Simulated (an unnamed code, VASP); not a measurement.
# BaS in VASP and in the unnamed code

```
Ba S
1.0
     0.00000    3.19375    3.19375
     3.19375    0.00000    3.19375
     3.19375    3.19375    0.00000
Ba S
1 1
Direct
  0.00000 0.00000 0.00000
  0.50000 0.50000 0.50000
```

Alike in both runs: task electric field gradients; functional PBE; k mesh 8 × 8 × 8; occupations fermi-dirac, width 0.02 eV; no spin polarisation.

|  | VASP | unnamed code |
| --- | --- | --- |
| version | VASP 6.6.1 | unnamed code |
| potentials or method | VASP PAW PBE potentials, release 64 (Ba_sv, S), cutoff 520 eV | all-electron PAW with datasets made for the crystal, scalar-relativistic |

The unnamed code gave:

```
gap on the k mesh at the Fermi level (eV) : 2.21
pressure (GPa)                            : 0.8
```

Problem. Estimate VASP's values.

Solution. gap on the k mesh at the Fermi level (eV): 2.11; pressure (GPa): 1.4.

The unnamed code ran all-electron here, and VASP with PAW potentials.

Neither program's run includes spin-orbit coupling.

How long it took:

- unnamed code: 9.1 s of wall time on 1 thread of an Intel Xeon Platinum 8488C (Sapphire Rapids), started by `dft run input.yaml --threads 1 --pin off --max-ram 3072MiB --backend cpu --events-out ev --progress --plain --runs-dir out`.

Each time is that of a single run on a host shared with other jobs, which can slow it. A run may also have computed things that aren't shown. The unnamed code was a development build. These times show the scale of the cost.
